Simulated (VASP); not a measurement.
**Au: electric field gradients with PBE**

Crystal: Au.

```xyz
2
Lattice="0.0000 3.0803 3.0803 3.0803 0.0000 3.0803 3.0803 3.0803 0.0000" Properties=species:S:1:pos:R:3 pbc="T T T"
Au    0.0000    0.0000    0.0000
Au    1.5402    1.5402    1.5402
```

This isn't the form of Au at room conditions, which is fcc.

```json
{"Program": "VASP 6.6.1", "Task": "electric field gradients", "Functional": "PBE", "Potentials or basis": "VASP PAW PBE potentials, release 64 (Au)", "Cutoff": "400 eV", "k mesh": "10 × 10 × 10", "Occupations": "fermi-dirac, width 0.05 eV", "Spin": "no spin polarisation", "Dipole correction": "no", "Further INCAR settings": "ALGO = Normal; EDIFF = 1e-08; NBANDS = 18"}
```

| Property | Result |
| --- | --- |
| Pressure | -0.1 GPa |
| Band gap on the k mesh | zero (bands 11 and 12 overlap by 0.64 eV) |
| Largest electric field gradient by atom | zero within the noise of the run |

Levels at points of the mesh, in eV from the Fermi level:
| k point | band 8 | band 9 | band 10 | band 11 | band 12 | band 13 | band 14 | band 15 |
| --- | --- | --- | --- | --- | --- | --- | --- | --- |
| (0.00, 0.00, 0.00) | -2.22 | -2.22 | -1.25 | -1.25 | 8.46 | 9.47 | 9.47 | 9.47 |
| (0.50, 0.00, 0.00) | -1.99 | -1.38 | -1.38 | -0.73 | -0.37 | 6.73 | 6.73 | 8.63 |
| (0.50, 0.50, 0.00) | -2.68 | -1.22 | -1.22 | 0.27 | 0.27 | 3.78 | 3.78 | 7.97 |

Wall time 44 s on 1 thread of Intel Xeon 8259CL (shared host), peak memory 0.17 GiB.

Caveat: spin-orbit coupling is left out, which moves the levels of the heavy elements.
